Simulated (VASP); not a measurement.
# SiCl: single point with PBE

Crystal: SiCl.

```xyz
2
Lattice="0.0000 2.8608 2.8608 2.8608 0.0000 2.8608 2.8608 2.8608 0.0000" Properties=species:S:1:pos:R:3 pbc="T T T"
Si    0.0000    0.0000    0.0000
Cl    2.8608    2.8608    2.8608
```

* Program: VASP 6.6.1
* Task: single point
* Functional: PBE
* Potentials or basis: VASP PAW PBE potentials, release 64 (Si, Cl)
* Cutoff: 500 eV
* k mesh: 16 × 16 × 16
* Occupations: gaussian, width 0.1 eV
* Spin: no spin polarisation

```yaml
Pressure: 0.0 GPa
Band_gap_on_the_k_mesh: zero (an odd number of electrons rules out a gap without spin polarisation)
```

Levels at points of the mesh, in eV from the Fermi level:
```
           k point  band 2  band 3  band 4  band 5  band 6  band 7  band 8  band 9
(0.00, 0.00, 0.00)   -7.03   -4.95   -4.95   -4.95    2.35    2.35    2.35    5.09
(0.50, 0.00, 0.00)   -9.19   -5.00   -5.00   -2.33   -1.39    0.14    0.14    6.67
(0.50, 0.50, 0.00)   -7.21   -6.99   -5.86   -5.86    2.40    2.41    2.55    2.55
```

Wall time 120 s on 1 thread of Intel Xeon 8481C, with other jobs on the host, peak memory 0.21 GiB.

Caveat: an odd number of electrons without spin polarisation forces a metal; a magnetic or distorted state may lie lower.
